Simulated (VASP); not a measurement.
**Li2Se: elastic constants with PBEsol**

Crystal: Li2Se.

```
Se Li
1.0
     0.00000    2.90800    2.90800
     2.90800    0.00000    2.90800
     2.90800    2.90800    0.00000
Se Li
1 2
Direct
  0.00000 0.00000 0.00000
  0.25000 0.25000 0.25000
  0.75000 0.75000 0.75000
```

```yaml
Program: VASP 6.6.1
Task: elastic constants
Functional: PBEsol
Potentials_or_basis: VASP PAW PBE potentials, release 64 (Se, Li_sv)
Cutoff: 750 eV
k_mesh: 8 × 8 × 8
Occupations: gaussian, width 0.01 eV
Spin: no spin polarisation
Dipole_correction: no
Ions_in_elastic_constants: relaxed
Further_INCAR_settings: ALGO = Normal; EDIFF = 1e-08; IBRION = 6; POTIM = 0.015; NSW = 1; ISIF = 3
```

The elastic constants C11, C12, C44 are 81, 29, 33 GPa and the voigt bulk modulus is 46 GPa. The highest phonon frequency at Γ, LO-TO splitting left out is 381 cm⁻¹.

Phonon frequencies in cm⁻¹ (negative: imaginary):
| q point | frequencies |
| --- | --- |
| (0.000, 0.000, 0.000) | 0 0 0 322 322 322 381 381 381 |

Elastic tensor in Voigt notation (GPa, in the Cartesian axes of the cell as first typed):
```
81 29 29  0  0  0
29 81 29  0  0  0
29 29 81  0  0  0
 0  0  0 33  0  0
 0  0  0  0 33  0
 0  0  0  0  0 33
```

Clamped-ion elastic tensor (GPa):
```
81 29 29  0  0  0
29 81 29  0  0  0
29 29 81  0  0  0
 0  0  0 41  0  0
 0  0  0  0 41  0
 0  0  0  0  0 41
```

It took 15 min on 1 thread of Oxide Virtual Turin-like Processor (shared host), peak memory 0.36 GiB.

On the elastic constants: the cell is under a pressure of 2.7 GPa, the mean of the first three numbers on the first "in kB" line of OUTCAR. VASP's IBRION = 6 tables leave the pressure out of the nine constants of the upper-left block (C11, C12, …, C33). This is a convention, and it matters only for a stressed cell: the moduli and the test of stability need the slopes of stress against strain, which include it. So 2.7 GPa was added to those nine, and the others, such as C44, are unchanged. That makes C11 81 GPa in place of 78, and the Voigt bulk modulus 46 GPa in place of 43.

Caveat: the cell is under stress, which shifts elastic constants; the PAW data sets were made with another functional, which shifts forces and pressure a little.
